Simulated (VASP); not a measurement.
# MnO2 (P4_2/mnm) in VASP: single point with PBE+U

Aim: the single point of MnO2 with PBE+U.

All numbers are computed with VASP 6.6.1; they aren't measurements. Logs are shortened: lines on timing, memory, paths and dates and some standing lists are left out, and cuts for length are marked.

## 1. The cell of the first run

Symmetry: P4_2/mnm, No. 136, tetragonal system. The conventional cell has a = 4.458 Å, b = 4.458 Å, c = 2.943 Å, α = 90.00°, β = 90.00°, γ = 90.00°. Mn (site symmetry mmm) has 6 O at 1.91 to 1.93 Å within 2.5 Å. Within 2.5 Å of O (site symmetry m2m) lie 3 Mn at 1.91 to 1.93 Å and 1 O at 2.44 Å.

## 2. Single point, PBE+U, collinear spin, ferromagnetic start

File INCAR:

```
SYSTEM = MnO2
PREC     = Accurate       ! precision mode
ENCUT    = 700            ! plane-wave cutoff, eV
EDIFF    = 1E-6           ! SCF threshold, eV
ISMEAR   = 0              ! smearing method
SIGMA    = 0.1            ! smearing width, eV
LREAL    = .False.        ! projectors in reciprocal space
LASPH    = .True.         ! aspherical terms in the spheres
NELM     = 200            ! most SCF steps
ALGO     = Normal         ! electronic algorithm
ISIF     = 2              ! what is computed and relaxed
LWAVE    = .False.        ! write WAVECAR
LCHARG   = .True.         ! write CHGCAR
ISPIN    = 2              ! spin polarisation
MAGMOM   = 2.91 2.91 0 0 0 0 ! initial moments
LORBIT   = 11             ! projections on sites
LMAXMIX  = 4              ! l up to which the mixer works
LDAU     = .True.         ! DFT+U
LDAUTYPE = 2            
LDAUL    = 2 -1           ! shell
LDAUU    = 3.9 0          ! U, eV
LDAUJ    = 0 0          
LDAUPRINT= 1            
GGA      = PE             ! functional
LELF     = .True.         ! ELF
LVHAR    = .True.       
NBANDS   = 40             ! bands
GGA_COMPAT= .False.
```

File KPOINTS:

```
Automatic mesh
0
Gamma
  4 4 8
  0 0 0
```

File POSCAR:

```
MnO2
1.0
    4.4575269700      0.0000000000      0.0000000000
    0.0000000000      4.4575269700      0.0000000000
    0.0000000000      0.0000000000      2.9428855750
Mn O
2 4
Direct
    0.0000000000      0.0000000000      0.0000000000
    0.5000000000      0.5000000000      0.5000000000
    0.3060876777      0.3060876777      0.0000000000
    0.1939123223      0.8060876777      0.5000000000
    0.6939123223      0.6939123223      0.0000000000
    0.8060876777      0.1939123223      0.5000000000
```

Potentials or basis: VASP PAW PBE potentials, release 64 (Mn_sv, O).

Launch:

```
> cat potpaw_PBE.64/Mn_sv/POTCAR potpaw_PBE.64/O/POTCAR > POTCAR
> mpirun -np 1 vasp_std > vasp.out
```

OUTCAR:

```text
SYSTEM = MnO2
   PREC = Accurate
   ENCUT = 700
   EDIFF = 1E-6
   ISMEAR = 0
   LREAL = .False.
   LASPH = .True.
   NELM = 200
   ISIF = 2
   ISPIN = 2
   LORBIT = 11
   GGA = PE

 ion  position               nearest neighbor table
   1  0.000  0.000  0.000-   4 1.91   6 1.91   4 1.91   6 1.91   5 1.93   3 1.93
   2  0.500  0.500  0.500-   3 1.91   5 1.91   3 1.91   5 1.91   4 1.93   6 1.93
   3  0.306  0.306  0.000-   2 1.91   2 1.91   1 1.93
   4  0.194  0.806  0.500-   1 1.91   1 1.91   2 1.93
   5  0.694  0.694  0.000-   2 1.91   2 1.91   1 1.93
   6  0.806  0.194  0.500-   1 1.91   1 1.91   2 1.93

  LATTYP: Found a simple tetragonal cell.
 ALAT       =     4.4575269700
 C/A-ratio  =     0.6602058933

  Lattice vectors:

 A1 = (   4.4575269700,   0.0000000000,   0.0000000000)
 A2 = (   0.0000000000,   4.4575269700,   0.0000000000)
 A3 = (   0.0000000000,   0.0000000000,   2.9428855750)

Analysis of symmetry for initial positions (statically):
=====================================================================
 Subroutine PRICEL returns:
 Original cell was already a primitive cell.

 Routine SETGRP: Setting up the symmetry group for a
 simple tetragonal supercell.

 Subroutine GETGRP returns: Found 16 space group operations
 (whereof  8 operations were pure point group operations)
 out of a pool of 16 trial point group operations.

The static configuration has the point symmetry D_2h.
 The point group associated with its full space group is D_4h.

Analysis of symmetry for dynamics (positions and initial velocities):
=====================================================================
 Subroutine PRICEL returns:
 Original cell was already a primitive cell.

 Routine SETGRP: Setting up the symmetry group for a
 simple tetragonal supercell.

 Subroutine GETGRP returns: Found 16 space group operations
 (whereof  8 operations were pure point group operations)
 out of a pool of 16 trial point group operations.

The dynamic configuration has the point symmetry D_2h.
 The point group associated with its full space group is D_4h.

Analysis of structural, dynamic, and magnetic symmetry:
=====================================================================
 Subroutine PRICEL returns:
 Original cell was already a primitive cell.

 Routine SETGRP: Setting up the symmetry group for a
 simple tetragonal supercell.
[... 219 lines left out ...]
  o =  0.9196  v =  0.5305  0.0000 -0.8477  0.0000 -0.0000  0.0000  0.0000  0.0000  0.0000  0.0000      0.0000  0.0000  0.0000  0.0000  0.0000  0.0000  0.0000  0.0000  0.0000  0.0000
  o =  0.9299  v =  0.0000  0.7071  0.0000 -0.7071  0.0000  0.0000  0.0000  0.0000  0.0000  0.0000      0.0000  0.0000  0.0000  0.0000  0.0000  0.0000  0.0000  0.0000  0.0000  0.0000
  o =  0.9373  v =  0.0000 -0.0000 -0.0000  0.0000  1.0000  0.0000  0.0000  0.0000  0.0000  0.0000      0.0000  0.0000  0.0000  0.0000  0.0000  0.0000  0.0000  0.0000  0.0000  0.0000

 number of electron      54.0000027 magnetization       6.0434297

 Free energy of the ion-electron system (eV)
  ---------------------------------------------------
  ext. energy  EPLUGINS =         0.00000000
  ---------------------------------------------------
  free energy    TOTEN  =       -42.81893690 eV

  energy without entropy =      -42.81688623  energy(sigma->0) =      -42.81791156

 E-fermi :   5.7804     XC(G=0): -11.7692

 val. band max:        5.7630769743   @ k =   0.0000   0.0000   0.0000
 cond. band min:       5.8373741633   @ k =   0.0000   0.0000   0.1250
 fundamental gap:      0.0742971890
 Fermi energy:         5.7803615708

 spin component 1

 k-point     1 :       0.0000    0.0000    0.0000
  band No.  band energies     occupation
      1     -76.4912      1.00000
      2     -76.4892      1.00000
      3     -45.1702      1.00000
      4     -45.1641      1.00000
      5     -45.1366      1.00000
      6     -45.1366      1.00000
[... 2009 lines left out ...]
     38      19.5160      0.00000
     39      21.0291      0.00000

 [... further k-points ...]

 [bands above 39 left out]

------------------------ aborting loop because EDIFF is reached ----------------------------------------

  FORCE on cell =-STRESS in cart. coord.  units (eV):
  Direction    XX          YY          ZZ          XY          YZ          ZX
  --------------------------------------------------------------------------------------
  -------------------------------------------------------------------------------------
  Total       -0.7681274     -0.7681274     -1.5051894     -0.0000000      0.0000000      0.0000000
  in kB      -21.0466276    -21.0466276    -41.2420656     -0.0000000      0.0000000      0.0000000
  external PRESSURE =     -27.7784403 kB  Pullay stress =       0.0000000 kB

 VOLUME and BASIS-vectors are now :
 -----------------------------------------------------------------------------
  energy-cutoff  :      700.00
  volume of cell :       58.47
      direct lattice vectors                 reciprocal lattice vectors
     4.457526970  0.000000000  0.000000000     0.224339641  0.000000000  0.000000000
     0.000000000  4.457526970  0.000000000     0.000000000  0.224339641  0.000000000
     0.000000000  0.000000000  2.942885575     0.000000000  0.000000000  0.339802542

 POSITION                                       TOTAL-FORCE (eV/Angst)
 -----------------------------------------------------------------------------------
      0.00000      0.00000      0.00000         0.000000      0.000000     -0.000000
      2.22876      2.22876      1.47144         0.000000      0.000000     -0.000000
      1.36439      1.36439      0.00000         0.018213      0.018213      0.000000
      0.86437      3.59316      1.47144        -0.018213      0.018213     -0.000000
      3.09313      3.09313      0.00000        -0.018213     -0.018213     -0.000000
      3.59316      0.86437      1.47144         0.018213     -0.018213     -0.000000
 -----------------------------------------------------------------------------------
    total drift:                                0.000000      0.000000     -0.000000

  FREE ENERGIE OF THE ION-ELECTRON SYSTEM (eV)
  ---------------------------------------------------
  free  energy   TOTEN  =       -42.8189368964 eV

  energy  without entropy=      -42.8168862280  energy(sigma->0) =      -42.81791156

 total charge

# of ion       s       p       d       tot
------------------------------------------
    1        2.196   6.102   4.349  12.648
    2        2.196   6.102   4.349  12.648
    3        1.562   3.466   0.000   5.028
    4        1.562   3.466   0.000   5.028
    5        1.562   3.466   0.000   5.028
    6        1.562   3.466   0.000   5.028
--------------------------------------------------
tot         10.640  26.068   8.698  45.406

 magnetization (x)

# of ion       s       p       d       tot
------------------------------------------
    1        0.017   0.015   2.954   2.986
    2        0.017   0.015   2.954   2.986
    3       -0.002  -0.041   0.000  -0.042
    4       -0.002  -0.041   0.000  -0.042
    5       -0.002  -0.041   0.000  -0.042
    6       -0.002  -0.041   0.000  -0.042
--------------------------------------------------
tot          0.027  -0.133   5.909   5.802
```

It took 4.5 min on 1 thread of Intel Xeon Platinum 8259CL at 2.50GHz (Skylake/Cascade Lake), shared host; peak memory 0.33 GiB.

What came out:

| Quantity | Value |
| --- | --- |
| Free energy | -42.8189 eV |
| Pressure | -2.8 GPa |
| Largest force | 0.026 eV/Å |
| Net moment | 6.04 μB per cell |
| Site moments | Mn +2.99; O -0.04 μB |
| Valence electrons inside the program's atomic spheres | Mn 12.65; O 5.03 |

Forces in eV/Å, atoms in the order of the input:
```
Mn   0.000  0.000  0.000
Mn   0.000  0.000  0.000
O    0.018  0.018  0.000
O   -0.018  0.018  0.000
O   -0.018 -0.018  0.000
O    0.018 -0.018  0.000
```

Eigenvalues of the final occupation matrices:
```
    site  spin  trace               eigenvalues
site 1 d     1   3.67  0.43 0.45 0.92 0.93 0.94
site 1 d     2   0.71  0.05 0.08 0.09 0.23 0.25
site 2 d     1   3.67  0.43 0.45 0.92 0.93 0.94
site 2 d     2   0.71  0.05 0.08 0.09 0.23 0.25
```

Caveat: the run started ferromagnetic, and an antiferromagnetic order may lie lower in energy.
